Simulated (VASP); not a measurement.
# DyMgF (Pmmn) in VASP: notebook

The runs below take DyMgF through single point, relaxation of cell and atoms, with PBE.

Program: VASP 6.6.1. These are calculated values, not measurements. Logs are shortened: lines on timing, memory, paths and dates and some standing lists are left out, and cuts for length are marked.

### 1 The cell of the first run

It takes space group Pmmn (No. 59, orthorhombic). Conventional cell: a = 3.328 Å, b = 3.576 Å, c = 10.840 Å, α = 90.00°, β = 90.00°, γ = 90.00°. Within 4.4 Å of Dy (site symmetry mm2) lie 8 Dy at 3.33 to 3.58 Å and 2 Mg at 3.45 Å and 1 F at 3.96 Å. Within 2.7 Å of Mg (site symmetry mm2) lie 4 F at 2.06 to 2.17 Å. F (site symmetry mm2) has 4 Mg at 2.06 to 2.17 Å and 4 F at 2.47 Å within 2.7 Å.

The cell was generated, and may not be a known phase.

### 2 Single point, PBE

The input, INCAR:

```
SYSTEM = DyMgF
PREC = Accurate ; ENCUT = 600
EDIFF = 1E-6 ; ISMEAR = 0
SIGMA = 0.1 ; LREAL = .FALSE.
LASPH = .TRUE. ; NELM = 200
ALGO = Normal ; ISIF = 2
LWAVE = .FALSE. ; LCHARG = .FALSE.
GGA = PE ; NBANDS = 27
GGA_COMPAT = .FALSE. ; LMAXMIX = 6
```

The input, KPOINTS:

```
Automatic mesh
0
G
  6 6 2
  0 0 0
```

The input, POSCAR:

```
DyMgF
1.0
    3.3277314720      0.0000000000      0.0000000000
    0.0000000000      3.5759944365      0.0000000000
    0.0000000000      0.0000000000     10.8404980714
Dy Mg F
2 2 2
Direct
    0.5000000000      0.5000000000      0.6166597397
    0.0000000000      0.0000000000      0.3833402603
    0.5000000000      0.0000000000      0.8888039493
    0.0000000000      0.5000000000      0.1111960507
    0.0000000000      0.0000000000      0.0177399190
    0.5000000000      0.5000000000      0.9822600810
```

Potentials or basis: VASP PAW PBE potentials, release 64 (Dy_3, Mg, F), 4f in core.

Launch:

```console
$ cat potpaw_PBE.64/Dy_3/POTCAR potpaw_PBE.64/Mg/POTCAR potpaw_PBE.64/F/POTCAR > POTCAR
$ mpirun -np 1 vasp_std > vasp.out
```

OUTCAR:

```text
SYSTEM = DyMgF
   PREC = Accurate
   ENCUT = 600
   EDIFF = 1E-6
   ISMEAR = 0
   LREAL = .FALSE.
   LASPH = .TRUE.
   NELM = 200
   ISIF = 2
   GGA = PE

 ion  position               nearest neighbor table
   1  0.500  0.500  0.617-   3 3.45   3 3.45   2 3.52   2 3.52   2 3.52   2 3.52
   2  0.000  0.000  0.383-   4 3.45   4 3.45   1 3.52   1 3.52   1 3.52   1 3.52
   3  0.500  0.000  0.889-   6 2.06   6 2.06   5 2.17   5 2.17   4 3.43   4 3.43   4 3.43   4 3.43
                             1 3.45   1 3.45
   4  0.000  0.500  0.111-   5 2.06   5 2.06   6 2.17   6 2.17   3 3.43   3 3.43   3 3.43   3 3.43
                             2 3.45   2 3.45
   5  0.000  0.000  0.018-   4 2.06   4 2.06   3 2.17   3 2.17
   6  0.500  0.500  0.982-   3 2.06   3 2.06   4 2.17   4 2.17

  LATTYP: Found a simple orthorhombic cell.
 ALAT       =     3.3277314720
 B/A-ratio  =     1.0746042662
 C/A-ratio  =     3.2576240489

  Lattice vectors:

 A1 = (   3.3277314720,   0.0000000000,   0.0000000000)
 A2 = (   0.0000000000,   3.5759944365,   0.0000000000)
 A3 = (   0.0000000000,   0.0000000000,  10.8404980714)

Analysis of symmetry for initial positions (statically):
=====================================================================
 Subroutine PRICEL returns:
 Original cell was already a primitive cell.

 Routine SETGRP: Setting up the symmetry group for a
 simple orthorhombic supercell.

 Subroutine GETGRP returns: Found  8 space group operations
 (whereof  4 operations were pure point group operations)
 out of a pool of  8 trial point group operations.

The static configuration has the point symmetry C_2v.
 The point group associated with its full space group is D_2h.

Analysis of symmetry for dynamics (positions and initial velocities):
=====================================================================
 Subroutine PRICEL returns:
 Original cell was already a primitive cell.

 Routine SETGRP: Setting up the symmetry group for a
 simple orthorhombic supercell.

 Subroutine GETGRP returns: Found  8 space group operations
 (whereof  4 operations were pure point group operations)
 out of a pool of  8 trial point group operations.

The dynamic configuration has the point symmetry C_2v.
 The point group associated with its full space group is D_2h.

 Subroutine INISYM returns: Found  8 space group operations
 (whereof  4 operations are pure point group operations),
 and found     1 'primitive' translations

----------------------------------------------------------------------------------------

                                     Primitive cell

  volume of cell :     129.0014

  direct lattice vectors                    reciprocal lattice vectors
     3.327731472  0.000000000  0.000000000     0.300505016  0.000000000  0.000000000
     0.000000000  3.575994436  0.000000000     0.000000000  0.279642493  0.000000000
     0.000000000  0.000000000 10.840498071     0.000000000  0.000000000  0.092246684

  length of vectors
     3.327731472  3.575994436 10.840498071     0.300505016  0.279642493  0.092246684

  position of ions in fractional coordinates (direct lattice)
     0.500000000  0.500000000  0.616659740
     0.000000000  0.000000000  0.383340260
     0.500000000  0.000000000  0.888803949
     0.000000000  0.500000000  0.111196051
     0.000000000  0.000000000  0.017739919
     0.500000000  0.500000000  0.982260081

  ion indices of the primitive-cell ions
   primitive index   ion index
                 1           1
                 2           2
                 3           3
                 4           4
                 5           5
                 6           6

----------------------------------------------------------------------------------------

 KPOINTS: Automatic mesh

Automatic generation of k-mesh.
 Grid dimensions read from file:
 generate k-points for:    6    6    2

 Generating k-lattice:

  Cartesian coordinates                     Fractional coordinates (reciprocal lattice)
     0.050084169  0.000000000  0.000000000     0.166666667  0.000000000  0.000000000
     0.000000000  0.046607082  0.000000000     0.000000000  0.166666667  0.000000000
     0.000000000  0.000000000  0.046123342     0.000000000  0.000000000  0.500000000

  Length of vectors
     0.050084169  0.046607082  0.046123342

  Shift w.r.t. Gamma in fractional coordinates (k-lattice)
     0.000000000  0.000000000  0.000000000

 Subroutine IBZKPT returns following result:
 ===========================================

 Found     32 irreducible k-points:

 Following reciprocal coordinates:
            Coordinates               Weight
  0.000000  0.000000  0.000000      1.000000
  0.166667  0.000000  0.000000      2.000000
  0.333333  0.000000  0.000000      2.000000
  0.500000  0.000000  0.000000      1.000000
  0.000000  0.166667  0.000000      2.000000
  0.166667  0.166667  0.000000      4.000000
[... 16 lines left out ...]
  0.333333  0.166667  0.500000      4.000000
  0.500000  0.166667  0.500000      2.000000
 [... further k-points ...]
   k-points           NKPTS =     32   k-points in BZ     NKDIM =     32   number of bands    NBANDS=     27
   number of dos      NEDOS =    301   number of ions     NIONS =      6
   total plane-waves  NPLWV =  75600
   dimension x,y,z NGX =    28 NGY =   30 NGZ =   90
   dimension x,y,z NGXF=    56 NGYF=   60 NGZF=  180
   ions per type =               2   2   2
   NGX,Y,Z   is equivalent  to a cutoff of  13.99, 13.95, 13.80 a.u.
   NGXF,Y,Z  is equivalent  to a cutoff of  27.98, 27.89, 27.60 a.u.
 SYSTEM =  DyMgF
   PREC   = accura    normal or accurate (medium, high low for compatibility)
   ISTART =      0    job   : 0-new  1-cont  2-samecut
   ICHARG =      2    charge: 1-file 2-atom 10-const
   ISPIN  =      1    spin polarized calculation?
   LNONCOLLINEAR =      F non collinear calculations
   LSORBIT =      F    spin-orbit coupling
   LASPH  =      T    aspherical Exc in radial PAW
   ENCUT  =  600.0 eV  44.10 Ry    6.64 a.u.   6.65  7.14 21.65*2*pi/ulx,y,z
   NELM   =    200;   NELMIN=  2; NELMDL= -5     # of ELM steps
   EDIFF  = 0.1E-05   stopping-criterion for ELM
   LREAL  =      F    real-space projection
[... 7 lines left out ...]
   TEBEG  =    0.0;   TEEND  =   0.0 temperature during run
   PSTRESS=    0.0 pullay stress
   NELECT =      36.0000    total number of electrons
   NUPDOWN=      -1.0000    fix difference up-down
   EMIN   =  10.00;   EMAX   =-10.00  energy-range for DOS
   EFERMI =   0.00;   METHOD = LEGACY
   ISMEAR =     0;   SIGMA  =   0.10  broadening in eV -4-tet -1-fermi 0-gaus
   EFERMI_NEDOS =   21; number of points for ismear=-14 and -15
   IALGO  =     38    algorithm
   IMIX   =      4    mixing-type and parameters
     AMIX     =   0.40;   BMIX     =  1.00
     AMIX_MAG =   1.60;   BMIX_MAG =  1.00
  volume/ion in A,a.u.               =      21.50       145.09
  Fermi-wavevector in a.u.,A,eV,Ry     =   1.069820  2.021667 15.572082  1.144516
  Thomas-Fermi vector in A             =   2.205512
   LORBIT       =      0    0 simple, 1 ext, 2 COOP (PROOUT), +10 PAW based schemes
   GGA     = PE    functional components
   LHFCALC =     F    Hartree Fock is set to
   AEXX    =    0.0000 exact exchange contribution
   IVDW    =     0    specifies the selected vdW correction
   LEPSILON=     F    determine dielectric tensor
   LRPA    =     F    only Hartree local field effects (RPA)
 non-spin polarized calculation
 Gauss-broadening in eV      SIGMA  =   0.10
  energy-cutoff  :      600.00
  volume of cell :      129.00
 maximum number of plane-waves:      4346
 NGX is ok and might be reduce to    28
   NGX = 13   NGY = 15   NGZ = 43

 number of electron      36.0000003 magnetization

 Free energy of the ion-electron system (eV)
  ---------------------------------------------------
  ext. energy  EPLUGINS =         0.00000000
  ---------------------------------------------------
  free energy    TOTEN  =       -24.84676242 eV

  energy without entropy =      -24.82994719  energy(sigma->0) =      -24.83835481

 E-fermi :   2.9995     XC(G=0):  -9.2176

 val. band max:        2.9722080629   @ k =   0.1667   0.3333   0.5000
 cond. band min:       3.0386132757   @ k =   0.1667   0.1667   0.5000
 fundamental gap:      0.0664052128
 Fermi energy:         2.9995110064

 k-point     1 :       0.0000    0.0000    0.0000
  band No.  band energies     occupation
      1     -23.5876      2.00000
      2     -22.3473      2.00000
      3     -20.5297      2.00000
      4     -20.2412      2.00000
      5     -20.1793      2.00000
      6     -20.1403      2.00000
[... 19 lines left out ...]
     26       7.9971      0.00000
     27       8.0676      0.00000

 k-point     2 :       0.1667    0.0000    0.0000
  band No.  band energies     occupation
      1     -23.4998      2.00000
      2     -22.4233      2.00000
      3     -20.5068      2.00000
      4     -20.3299      2.00000
      5     -20.2171      2.00000
      6     -20.1870      2.00000
[... 19 lines left out ...]
     26       7.7151      0.00000
     27       7.7802      0.00000

 k-point     3 :       0.3333    0.0000    0.0000
  band No.  band energies     occupation
      1     -23.2620      2.00000
      2     -22.6378      2.00000
      3     -20.6235      2.00000
      4     -20.6087      2.00000
      5     -20.3177      2.00000
      6     -20.1754      2.00000
[... 19 lines left out ...]
     26       7.0241      0.00000
     27       7.0436      0.00000

 k-point     4 :       0.5000    0.0000    0.0000
  band No.  band energies     occupation
      1     -22.9442      2.00000
      2     -22.9442      2.00000
      3     -20.7546      2.00000
      4     -20.7546      2.00000
      5     -20.2394      2.00000
      6     -20.2394      2.00000
[... 19 lines left out ...]
     26       6.8351      0.00000
     27       7.4953      0.00000
[... 516 lines left out ...]
      4     -20.3292      2.00000
      5     -20.3069      2.00000
      6     -20.1966      2.00000
[... 19 lines left out ...]
     26       7.0816      0.00000
     27       7.1206      0.00000

 k-point    23 :       0.3333    0.1667    0.5000
  band No.  band energies     occupation
      1     -23.2119      2.00000
      2     -22.6699      2.00000
      3     -20.6057      2.00000
      4     -20.5949      2.00000
      5     -20.3152      2.00000
      6     -20.2645      2.00000
[... 19 lines left out ...]
     26       7.0995      0.00000
     27       7.2153      0.00000

 k-point    24 :       0.5000    0.1667    0.5000
  band No.  band energies     occupation
      1     -22.9321      2.00000
      2     -22.9321      2.00000
      3     -20.7391      2.00000
      4     -20.7391      2.00000
      5     -20.2432      2.00000
      6     -20.2432      2.00000
[... 19 lines left out ...]
     26       7.1027      0.00000
     27       7.9757      0.00000

 [... further k-points ...]

------------------------ aborting loop because EDIFF is reached ----------------------------------------

  FORCE on cell =-STRESS in cart. coord.  units (eV):
  Direction    XX          YY          ZZ          XY          YZ          ZX
  --------------------------------------------------------------------------------------
  -------------------------------------------------------------------------------------
  Total        0.4282350     -0.1086169     -0.2687741      0.0000000      0.0000000      0.0000000
  in kB        5.3186135     -1.3490051     -3.3381334      0.0000000      0.0000000      0.0000000
  external PRESSURE =       0.2104916 kB  Pullay stress =       0.0000000 kB

 VOLUME and BASIS-vectors are now :
 -----------------------------------------------------------------------------
  energy-cutoff  :      600.00
  volume of cell :      129.00
      direct lattice vectors                 reciprocal lattice vectors
     3.327731472  0.000000000  0.000000000     0.300505016  0.000000000  0.000000000
     0.000000000  3.575994436  0.000000000     0.000000000  0.279642493  0.000000000
     0.000000000  0.000000000 10.840498071     0.000000000  0.000000000  0.092246684

 POSITION                                       TOTAL-FORCE (eV/Angst)
 -----------------------------------------------------------------------------------
      1.66387      1.78800      6.68490         0.000000      0.000000     -0.001126
      0.00000      0.00000      4.15560         0.000000      0.000000      0.001126
      1.66387      0.00000      9.63508         0.000000      0.000000      0.049300
      0.00000      1.78800      1.20542         0.000000      0.000000     -0.049300
      0.00000      0.00000      0.19231         0.000000      0.000000     -0.006977
      1.66387      1.78800     10.64819         0.000000      0.000000      0.006977
 -----------------------------------------------------------------------------------
    total drift:                                0.000000      0.000000      0.000000

  FREE ENERGIE OF THE ION-ELECTRON SYSTEM (eV)
  ---------------------------------------------------
  free  energy   TOTEN  =       -24.8467624213 eV

  energy  without entropy=      -24.8299471905  energy(sigma->0) =      -24.83835481
```

It took 1.8 min on 1 thread of Intel Xeon Platinum 8488C (Sapphire Rapids), shared host; peak memory 0.33 GiB.

What came out:

* Free energy: -24.8468 eV
* Pressure: 0.0 GPa
* Largest force: 0.049 eV/Å
* Band gap on the k mesh: zero (bands 18 and 19 overlap by 0.78 eV)

Forces in eV/Å, atoms in the order of the input:
```
Dy   0.000  0.000 -0.001
Dy   0.000  0.000  0.001
Mg   0.000  0.000  0.049
Mg   0.000  0.000 -0.049
F    0.000  0.000 -0.007
F    0.000  0.000  0.007
```

Stress tensor (GPa, compression positive):
```
 0.53  0.00  0.00
 0.00 -0.13  0.00
 0.00  0.00 -0.33
```

Levels at points of the mesh, in eV from the Fermi level:
```
           k point  band 15  band 16  band 17  band 18  band 19  band 20  band 21  band 22
(0.00, 0.00, 0.00)    -4.60    -2.96    -1.95    -0.98    -0.53     0.75     2.31     2.60
(0.50, 0.00, 0.00)    -1.65    -1.65    -0.41    -0.41     0.99     0.99     1.27     1.27
(0.00, 0.50, 0.00)    -1.80    -1.80    -1.18    -1.18     0.68     0.68     1.06     1.06
(0.50, 0.50, 0.00)    -1.31    -1.31    -0.37    -0.37     1.24     1.24     2.30     2.30
(0.00, 0.00, 0.50)    -4.40    -3.51    -1.44    -1.00    -0.55     0.77     2.31     2.60
(0.50, 0.00, 0.50)    -1.68    -1.68    -0.25    -0.25     0.79     0.79     1.27     1.27
(0.00, 0.50, 0.50)    -1.86    -1.86    -1.07    -1.07     0.63     0.63     1.01     1.01
(0.50, 0.50, 0.50)    -1.29    -1.29    -0.39    -0.39     1.34     1.34     1.97     1.97
```

Caveat: spin-orbit coupling is left out, which moves the levels of the heavy elements; the 4f electrons are frozen in the core, so they carry no moment and show no levels; the run has no spin polarisation. Spin polarisation is off, so any magnetic state and its effect on volume and gap are missing.

(Continued in part 2 of 3.)

The gap in the log of VASP goes by the Fermi energy; the results here count the filled bands.